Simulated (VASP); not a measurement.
Write the native input for VASP 6.6.1 that does the following.

| Property | Result |
| --- | --- |
| Task | single point |
| Functional | BLYP |
| Potentials or basis | VASP PAW PBE potentials, release 64 (Ni) |
| Cutoff | 520 eV |
| k mesh | 17 × 17 × 17 |
| Occupations | fermi-dirac, width 0.1 eV |
| Spin | no spin polarisation |
| Dipole correction | no |
| Further INCAR settings | ALGO = Normal; EDIFF = 1e-06; NBANDS = 11 |

The structure of Ni lies in POSCAR:

```
Ni
1.0
   -1.4022589233      1.4022589233      1.4022589233
    1.4022589233     -1.4022589233      1.4022589233
    1.4022589233      1.4022589233     -1.4022589233
Ni
1
Direct
    0.0000000000      0.0000000000      0.0000000000
```

This cell differs from its parent crystal: volume scaled by 0.96.

These files were run (other wordings do the same):

INCAR

```
SYSTEM = Ni
PREC = Accurate
ENCUT = 520
EDIFF = 1E-6
ISMEAR = -1
SIGMA = 0.1
LREAL = .False.
LASPH = .True.
NELM = 80
ALGO = Normal
ISIF = 2
LWAVE = .False.
LCHARG = .True.
GGA = B5
ALDAX = 1.0
AGGAX = 1.0
AGGAC = 1.0
ALDAC = 0.0
LELF = .True.
LVHAR = .True.
NBANDS = 11
```

KPOINTS

```
regular mesh
0
Gamma
  17 17 17
  0 0 0
```

Potentials or basis: VASP PAW PBE potentials, release 64 (Ni).

Launch:

```console
$ cat potpaw_PBE.64/Ni/POTCAR > POTCAR
$ mpirun -np 1 vasp_std > vasp.out
```

It gave:

| Quantity | Value |
| --- | --- |
| Pressure | 7.6 GPa |
| Band gap on the k mesh | zero (band 5 reaches 9.82 eV, above the bottom of band 6 at 8.81 eV) |

Caveat: the PAW data sets were made with another functional, which shifts forces and pressure a little; the run has no spin polarisation.

Wall time 30 s on 1 thread of Intel Xeon 8259CL, with other jobs on the host, peak memory 0.13 GiB.
